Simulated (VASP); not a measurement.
Al2Pt, 3 atoms in the cell. The structure is cubic, space group Fm-3m (No. 225). The conventional cell has a = 6.181 Å, b = 6.181 Å, c = 6.181 Å, α = 90.00°, β = 90.00°, γ = 90.00°. Al (site symmetry -43m) has 4 Pt at 2.68 Å and 6 Al at 3.09 Å within 3.5 Å. Within 3.5 Å of Pt (site symmetry m-3m) lie 8 Al at 2.68 Å.  This cell differs from its parent crystal: In replaced by Al, lengths x 0.940, strained.

| Quantity | Value |
| --- | --- |
| Program | VASP 6.6.1 |
| Task | single point |
| Functional | PBE |
| Potentials or basis | VASP PAW PBE potentials, release 64 (Al, Pt) |
| Cutoff | 500 eV |
| k mesh | 6 × 6 × 6 |
| Occupations | gaussian, width 0.1 eV |
| Spin | no spin polarisation |
| Dipole correction | no |
| Further INCAR settings | ALGO = Normal; EDIFF = 1e-06; NBANDS = 15 |

Potentials or basis: VASP PAW PBE potentials, release 64 (Al, Pt).

Run with:

```bash
$ cat potpaw_PBE.64/Al/POTCAR potpaw_PBE.64/Pt/POTCAR > POTCAR
$ mpirun -np 1 vasp_std > vasp.out
```

Hardware: 1 thread of Intel(R) Xeon(R) 6975P-C (Granite Rapids) (shared host).

**Question.** Estimate the wall time of this run.

**Answer.** It took 5.7 s on 1 thread of Intel(R) Xeon(R) 6975P-C (Granite Rapids), with other jobs on the host, peak memory 0.17 GiB. Counts: scf iterations 13, k points 16.
